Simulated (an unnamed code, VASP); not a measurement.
# WSe2 in VASP and in the unnamed code

```
CELL_PARAMETERS angstrom
3.26792 0.00000 0.00000
-1.63396 2.83010 0.00000
0.00000 0.00000 12.88295
ATOMIC_POSITIONS crystal
W 0.33333 0.66667 0.25000
W 0.66667 0.33333 0.75000
Se 0.33333 0.66667 0.62100
Se 0.66667 0.33333 0.12100
Se 0.33333 0.66667 0.87900
Se 0.66667 0.33333 0.37900
```

Change from the starting cell: volume scaled by 0.98, PAW files.

Alike in both runs: task electric field gradients; functional PBEsol; k mesh 11 × 11 × 3; occupations fermi-dirac, width 0.08 eV; no spin polarisation.

```csv
,VASP,unnamed code
version,VASP 6.6.1,unnamed code
potentials or method,"VASP PAW PBE potentials, release 64 (W_sv, Se)","PAW with the unnamed code's default frozen-core files, scalar-relativistic"
plane-wave cutoff (eV),520,420
valence electrons in the cell,52,92
```

The unnamed code gave:

```
pressure (GPa)                                                : 1.7
traceless stress, the component that is largest in VASP (GPa) : 1.08
rms of the force components (eV/Å)                            : 0.099
size of Vzz on the site where it differs most (V/Å²)          : 172.9
```

Q: What did VASP give for the same quantities?

A: Pressure (GPa): 2.1; traceless stress, the component that is largest in VASP (GPa): 1.18; rms of the force components (eV/Å): 0.129; size of Vzz on the site where it differs most (V/Å²): 156.3.

VASP's potentials were made for PBE, not for PBEsol. Atom by atom the forces differ by 0.030 eV/Å (rms over components). VASP's potentials hold 52 valence electrons a cell and the unnamed code's 92, so a difference there can come from the potentials and not from the codes.

Neither program's run includes spin-orbit coupling.

Run times:

- unnamed code: 5.1 s of wall time on 2 threads of an Intel Xeon Platinum 8488C (Sapphire Rapids), started by `dft run input.yaml --threads 2 --pin off --max-ram 8192MiB --backend cpu --events-out ev --progress --plain --runs-dir out`.

Each run was timed once on a shared host, so it is rough. A run may also have computed things that aren't shown. The unnamed code was a development build.
